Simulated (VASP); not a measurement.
# Sr2MnF5 (C2/c) in VASP: single point with r2SCAN

Aim: the single point of Sr2MnF5 with r2SCAN.

Everything below comes from runs of VASP 6.6.1. Logs are shortened: lines on timing, memory, paths and dates and some standing lists are left out, and cuts for length are marked.

**1. The cell of the first run**

It takes space group C2/c (No. 15, monoclinic). The conventional cell has a = 11.523 Å, b = 5.692 Å, c = 8.522 Å, α = 90.00°, β = 112.19°, γ = 90.00°. F (site symmetry 2) has 2 Sr at 2.34 Å and 2 Mn at 2.44 Å and 2 F at 3.08 Å within 3.1 Å. Within 2.8 Å of F (site symmetry 1) lie 1 Mn at 2.13 Å and 2 Sr at 2.17 to 2.24 Å. Within 2.8 Å of F (site symmetry 1) lie 1 Mn at 2.12 Å and 3 Sr at 2.31 to 2.73 Å. Within 2.9 Å of Sr (site symmetry 1) lie 6 F at 2.17 to 2.73 Å. Within 2.8 Å of Mn (site symmetry -1) lie 6 F at 2.12 to 2.44 Å.

**2. Single point, r2SCAN**

POSCAR reads:

```
Sr2MnF5
1.0
    0.0000000000      5.6923550000      0.0000000000
    5.7613810000     -2.8461770000      0.0000000000
    3.2187460000      0.0000000000     -7.8912280000
F Sr Mn
10 4 2
Direct
    0.2098000000      0.0000000000      0.7500000000
    0.7902000000      0.0000000000      0.2500000000
    0.0256000000      0.3544000000      0.8544000000
    0.6712000000      0.6456000000      0.6456000000
    0.9744000000      0.6456000000      0.1456000000
    0.3288000000      0.3544000000      0.3544000000
    0.3941000000      0.1732000000      0.0442000000
    0.2209000000      0.8268000000      0.4558000000
    0.6059000000      0.8268000000      0.9558000000
    0.7791000000      0.1732000000      0.5442000000
    0.6477000000      0.2770000000      0.7507000000
    0.3707000000      0.7230000000      0.7493000000
    0.3523000000      0.7230000000      0.2493000000
    0.6293000000      0.2770000000      0.2507000000
    0.0000000000      0.0000000000      0.0000000000
    0.0000000000      0.0000000000      0.5000000000
```

INCAR.step1 reads:

```
ALGO = Normal ; EDIFF = 1E-5
ENCUT = 660 ; GGA = PE
GGA_COMPAT = False ; ISMEAR = -1
KPAR = 4 ; LASPH = True
LCHARG = False ; LREAL = False
LWAVE = True ; NBANDS = 82
NELM = 120 ; PREC = Accurate
SIGMA = 0.1
```

INCAR.step2 reads:

```
ALGO = Normal ; EDIFF = 1E-6
ENCUT = 660 ; GGA_COMPAT = False
ISIF = 2 ; ISMEAR = -1
ISTART = 1 ; KPAR = 4
LASPH = True ; LCHARG = False
LMIXTAU = True ; LREAL = False
LWAVE = False ; METAGGA = R2SCAN
NBANDS = 82 ; NELM = 120
PREC = Accurate ; SIGMA = 0.1
```

KPOINTS reads:

```
k-points
0
Gamma
  5 5 4
```

Potentials or basis: VASP PAW PBE potentials, release 64 (F, Sr_sv, Mn_pv).

Started as:

```
$ cat potpaw_PBE.64/F/POTCAR potpaw_PBE.64/Sr_sv/POTCAR potpaw_PBE.64/Mn_pv/POTCAR > POTCAR
$ cp INCAR.step1 INCAR
$ mpirun -np 4 vasp_std > vasp.out
$ cp INCAR.step2 INCAR
$ mpirun -np 4 vasp_std > vasp.out
```

OUTCAR:

```text
EDIFF = 1E-6
   ENCUT = 660
   ISIF = 2
   ISMEAR = -1
   ISTART = 1
   LASPH = True
   LREAL = False
   METAGGA = R2SCAN
   NELM = 120
   PREC = Accurate

 ion  position               nearest neighbor table
   1  0.210  0.000  0.750-  12 2.34  11 2.34  15 2.44  16 2.44
   2  0.790  0.000  0.250-  14 2.34  13 2.34  15 2.44  16 2.44
   3  0.026  0.354  0.854-  15 2.13  12 2.17  11 2.24
   4  0.671  0.646  0.646-  16 2.13  11 2.17  12 2.24
   5  0.974  0.646  0.146-  15 2.13  14 2.17  13 2.24
   6  0.329  0.354  0.354-  16 2.13  13 2.17  14 2.24
   7  0.394  0.173  0.044-  15 2.12  14 2.31  11 2.61  13 2.73
   8  0.221  0.827  0.456-  16 2.12  13 2.31  12 2.61  14 2.73
   9  0.606  0.827  0.956-  15 2.12  12 2.31  13 2.61  11 2.73
  10  0.779  0.173  0.544-  16 2.12  11 2.31  14 2.61  12 2.73
  11  0.648  0.277  0.751-   4 2.17   3 2.24  10 2.31   1 2.34   7 2.61   9 2.73  12 3.20  15 3.51
                            15 3.59  12 3.83  12 3.83  16 3.90  13 4.24  14 4.26  14 4.26  13 4.91
  12  0.371  0.723  0.749-   3 2.17   4 2.24   9 2.31   1 2.34   8 2.61  10 2.73  11 3.20  16 3.51
                            16 3.59  11 3.83  11 3.83  15 3.90  14 4.24  13 4.26  13 4.26  14 4.91
  13  0.352  0.723  0.249-   6 2.17   5 2.24   8 2.31   2 2.34   9 2.61   7 2.73  14 3.20  15 3.51
                            15 3.59  14 3.83  14 3.83  16 3.90  11 4.24  12 4.26  12 4.26  11 4.91
  14  0.629  0.277  0.251-   5 2.17   6 2.24   7 2.31   2 2.34  10 2.61   8 2.73  13 3.20  16 3.51
                            16 3.59  13 3.83  13 3.83  15 3.90  12 4.24  11 4.26  11 4.26  12 4.91
  15  0.000  0.000  0.000-   7 2.12   9 2.12   3 2.13   5 2.13   1 2.44   2 2.44  11 3.51  13 3.51
                            11 3.59  13 3.59  14 3.90  12 3.90
  16  0.000  0.000  0.500-   8 2.12  10 2.12   4 2.13   6 2.13   1 2.44   2 2.44  14 3.51  12 3.51
                            14 3.59  12 3.59  11 3.90  13 3.90

  LATTYP: Found a base centered monoclinic cell.
 ALAT       =    11.5227620000
 B/A-ratio  =     0.4940095960
 C/A-ratio  =     0.7396169021
 COS(beta)  =    -0.3776793914

  Lattice vectors:

 A1 = (  -5.7613810000,  -2.8461780000,   0.0000000000)
 A2 = (  -5.7613810000,   2.8461770000,   0.0000000000)
 A3 = (   3.2187460000,   0.0000000000,  -7.8912280000)

Analysis of symmetry for initial positions (statically):
=====================================================================
 Subroutine PRICEL returns:
 Original cell was already a primitive cell.

 Routine SETGRP: Setting up the symmetry group for a
 base centered monoclinic supercell.

[... 154 lines left out ...]
   ISIF   =      2    stress and relaxation
   ISYM   =      2    0-nonsym 1-usesym 2-fastsym
   POTIM  = 0.5000    time-step for ionic-motion
   TEBEG  =    0.0;   TEEND  =   0.0 temperature during run
   PSTRESS=    0.0 pullay stress
   NELECT =     136.0000    total number of electrons
   NUPDOWN=      -1.0000    fix difference up-down
   EMIN   =  10.00;   EMAX   =-10.00  energy-range for DOS
   EFERMI =   0.00;   METHOD = LEGACY
   ISMEAR =    -1;   SIGMA  =   0.10  broadening in eV -4-tet -1-fermi 0-gaus
   EFERMI_NEDOS =   21; number of points for ismear=-14 and -15
   IALGO  =     38    algorithm
   IMIX   =      4    mixing-type and parameters
     AMIX     =   0.40;   BMIX     =  1.00
     AMIX_MAG =   1.60;   BMIX_MAG =  1.00
  volume/ion in A,a.u.               =      16.17       109.15
  Fermi-wavevector in a.u.,A,eV,Ry     =   1.321093  2.496504 23.746070  1.745287
  Thomas-Fermi vector in A             =   2.450872
   LORBIT       =      0    0 simple, 1 ext, 2 COOP (PROOUT), +10 PAW based schemes
   METAGGA = R2SCAN    functional components
   LHFCALC =     F    Hartree Fock is set to
   AEXX    =    0.0000 exact exchange contribution
   IVDW    =     0    specifies the selected vdW correction
   LEPSILON=     F    determine dielectric tensor
   LRPA    =     F    only Hartree local field effects (RPA)
 non-spin polarized calculation
  energy-cutoff  :      660.00
  volume of cell :      258.80
 maximum number of plane-waves:      9990
   NGX = 23   NGY = 27   NGZ = 35

 number of electron     136.0000019 magnetization

 Free energy of the ion-electron system (eV)
  ---------------------------------------------------
  ext. energy  EPLUGINS =         0.00000000
  ---------------------------------------------------
  free energy    TOTEN  =      -166.15675432 eV

  energy without entropy =     -166.00085701  energy(sigma->0) =     -166.07880567

 E-fermi :   4.8491     XC(G=0):  -9.7307

 val. band max:        4.7847769463   @ k =   0.2000   0.0000   0.2500
 cond. band min:       4.9742383705   @ k =  -0.2000   0.0000   0.2500
 fundamental gap:      0.1894614242
 Fermi energy:         4.8490508898

 k-point     1 :       0.0000    0.0000    0.0000
  band No.  band energies     occupation
      1     -43.9423      2.00000
      2     -43.9420      2.00000
      3     -43.9182      2.00000
      4     -43.9181      2.00000
      5     -43.9012      2.00000
      6     -43.9006      2.00000
[... 1981 lines left out ...]
     79       7.7524      0.00000
     80       8.0028      0.00000

 [... further k-points ...]

 [bands above 80 left out]

------------------------ aborting loop because EDIFF is reached ----------------------------------------

  FORCE on cell =-STRESS in cart. coord.  units (eV):
  Direction    XX          YY          ZZ          XY          YZ          ZX
  --------------------------------------------------------------------------------------
  -------------------------------------------------------------------------------------
  Total       19.7315865      9.4210193     -1.7354804      0.0000017     -0.0000000      0.1413463
  in kB      122.1544869     58.3237329    -10.7440278      0.0000106     -0.0000003      0.8750482
  external PRESSURE =      56.5780640 kB  Pullay stress =       0.0000000 kB

 VOLUME and BASIS-vectors are now :
 -----------------------------------------------------------------------------
  energy-cutoff  :      660.00
  volume of cell :      258.80
      direct lattice vectors                 reciprocal lattice vectors
     0.000000000  5.692355000  0.000000000     0.086784733  0.175674216  0.035398548
     5.761381000 -2.846177000  0.000000000     0.173569497  0.000000000  0.070797108
     3.218746000  0.000000000 -7.891228000     0.000000000  0.000000000 -0.126722989

 POSITION                                       TOTAL-FORCE (eV/Angst)
 -----------------------------------------------------------------------------------
      2.41406      1.19426     -5.91842        -0.000000     -0.986507     -0.000000
      0.80469      4.49810     -1.97281        -0.000000      0.986507     -0.000000
      4.79193     -0.86296     -6.74227        -0.773063      0.263951     -1.007071
      5.79757      1.98322     -5.09458         0.773063      0.263951      1.007071
      4.18820      3.70914     -1.14896         0.773063     -0.263951      1.007071
      3.18256      0.86296     -2.79665        -0.773063     -0.263951     -1.007071
[... 8 lines left out ...]
      0.00000      0.00000      0.00000        -0.000000      0.000000     -0.000000
      1.60937      0.00000     -3.94561        -0.000000      0.000000     -0.000000
 -----------------------------------------------------------------------------------
    total drift:                                0.000000      0.000000     -0.000000

  FREE ENERGIE OF THE ION-ELECTRON SYSTEM (eV)
  ---------------------------------------------------
  free  energy   TOTEN  =      -166.1567543174 eV

  energy  without entropy=     -166.0008570130  energy(sigma->0) =     -166.07880567
```

OUTCAR.step1:

```text
EDIFF = 1E-5
   ENCUT = 660
   GGA = PE
   ISMEAR = -1
   LASPH = True
   LREAL = False
[... 2271 lines left out ...]
      3.18256      0.86296     -2.79665        -0.799938     -0.327388     -1.057169
[... 8 lines left out ...]
      0.00000      0.00000      0.00000        -0.000000     -0.000000     -0.000000
      1.60937      0.00000     -3.94561        -0.000000     -0.000000     -0.000000
 -----------------------------------------------------------------------------------
    total drift:                                0.000000      0.000000     -0.000000

  FREE ENERGIE OF THE ION-ELECTRON SYSTEM (eV)
  ---------------------------------------------------
  free  energy   TOTEN  =       -83.4613953562 eV

  energy  without entropy=      -83.0499879176  energy(sigma->0) =      -83.25569164
```

OSZICAR.step1:

```text
N       E                     dE             d eps       ncg     rms          rms(c)
DAV:   1     0.161365740934E+04    0.16137E+04   -0.84193E+04  5588   0.201E+03
DAV:   2     0.697627911291E+02   -0.15439E+04   -0.14920E+04  6400   0.499E+02
DAV:   3    -0.852241378961E+02   -0.15499E+03   -0.15265E+03  6696   0.164E+02
DAV:   4    -0.925061631450E+02   -0.72820E+01   -0.71086E+01  8280   0.291E+01
DAV:   5    -0.928457468314E+02   -0.33958E+00   -0.33774E+00  8592   0.521E+00    0.519E+01
DAV:   6    -0.921291484979E+02    0.71660E+00   -0.13492E+02  6236   0.422E+01    0.434E+01
DAV:   7    -0.829490993301E+02    0.91800E+01   -0.36306E+01  7068   0.419E+01    0.256E+01
DAV:   8    -0.848698502223E+02   -0.19208E+01   -0.13198E+01  7320   0.113E+01    0.133E+01
DAV:   9    -0.841095134352E+02    0.76034E+00   -0.19803E+01  7124   0.135E+01    0.676E+00
DAV:  10    -0.835956450819E+02    0.51387E+00   -0.12110E+00  6704   0.417E+00    0.342E+00
DAV:  11    -0.835187047400E+02    0.76940E-01   -0.14521E-01  7848   0.111E+00    0.239E+00
DAV:  12    -0.834616842996E+02    0.57020E-01   -0.18197E-01  6820   0.131E+00    0.781E-01
DAV:  13    -0.834603048015E+02    0.13795E-02   -0.54268E-02  6672   0.680E-01    0.181E-01
DAV:  14    -0.834610484277E+02   -0.74363E-03   -0.34944E-03  6712   0.237E-01    0.149E-01
DAV:  15    -0.834614902450E+02   -0.44182E-03   -0.14309E-03  7328   0.131E-01    0.130E-01
DAV:  16    -0.834613882843E+02    0.10196E-03   -0.93213E-04  6424   0.119E-01    0.263E-02
DAV:  17    -0.834613953562E+02   -0.70719E-05   -0.89611E-05  5544   0.300E-02
   1 F= -.83461395E+02 E0= -.83255692E+02  d E =-.411407E+00
```

Run time: 12 min. Hardware: 4 MPI ranks of Intel Xeon Platinum 8488C (Sapphire Rapids), shared host; peak memory 1 GiB.

What came out:

```yaml
Free_energy: -166.1568 eV
Pressure: 5.7 GPa
Largest_force: 1.297 eV/Å
```

Forces on the atoms (eV/Å):
```
F    0.000 -0.987  0.000
F    0.000  0.987  0.000
F   -0.773  0.264 -1.007
F    0.773  0.264  1.007
F    0.773 -0.264  1.007
F   -0.773 -0.264 -1.007
F   -0.346  0.156  0.422
F    0.346  0.156 -0.422
F    0.346 -0.156 -0.422
F   -0.346 -0.156  0.422
Sr  -0.545 -0.215 -0.786
Sr   0.545 -0.215  0.786
Sr   0.545  0.215  0.786
Sr  -0.545  0.215 -0.786
Mn   0.000  0.000  0.000
Mn   0.000  0.000  0.000
```

Stress tensor (GPa, compression positive):
```
12.22  0.00  0.09
 0.00  5.83  0.00
 0.09  0.00 -1.07
```

Caveat: the PAW data sets were made with another functional, which shifts forces and pressure a little; the run has no spin polarisation; semilocal functionals often make such compounds metallic where correlation or magnetic order opens a gap, which also shifts bond lengths. Spin polarisation is off, so any magnetic state and its effect on volume and gap are missing.
